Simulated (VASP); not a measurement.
Input of a VASP 6.6.1 run:

INCAR

```
SYSTEM = AgPt6
  PREC = Accurate
  ENCUT = 520
  EDIFF = 1E-7
  ISMEAR = 0
  SIGMA = 0.1
  LREAL = .False.
  LASPH = .True.
  NELM = 100
  ALGO = Normal
  ISIF = 2
  LWAVE = .False.
  LCHARG = .False.
  LDIPOL = .True.
  IDIPOL = 3
  DIPOL = 0.5 0.5 0.500
  GGA = PE
  IBRION = 2
  NSW = 80
  EDIFFG = -0.01
  LUSENCCL = .False.
```

Contents of KPOINTS:

```
regular mesh
0
Gamma
  18 18 1
  0 0 0
```

POSCAR

```
AgPt6
1.0
    2.7746870094      0.0000000000      0.0000000000
    1.3873435047      2.4029494377      0.0000000000
    0.0000000000      0.0000000000     30.5931347378
Pt Ag
6 1
Direct
    0.0000000000      0.0000000000      0.2778401126
    0.3333333333      0.3333333333      0.3518934084
    0.6666666667      0.6666666667      0.4259467042
    0.0000000000      0.0000000000      0.5000000000
    0.3333333333      0.3333333333      0.5740532958
    0.6666666667      0.6666666667      0.6481065916
    0.3333333333      0.3333333333      0.7221598874
```

Potentials or basis: VASP PAW PBE potentials, release 64 (Pt, Ag).

Launch:

```sh
$ cat potpaw_PBE.64/Pt/POTCAR potpaw_PBE.64/Ag/POTCAR > POTCAR
$ mpirun -np 1 vasp_std > vasp.out
```

(1) Predict the energy gained by relaxing.

Results:

(1) 19.9 meV/atom.

Caveat: the highest band is partly filled, so the run has too few bands.

The PBE relaxation behind this (7 atoms in its input) took 61 min of wall time on one NVIDIA H100 GPU, with one MPI rank of AMD EPYC 7R13 (Zen 3). The host and GPU were shared with other jobs, which can slow a run.
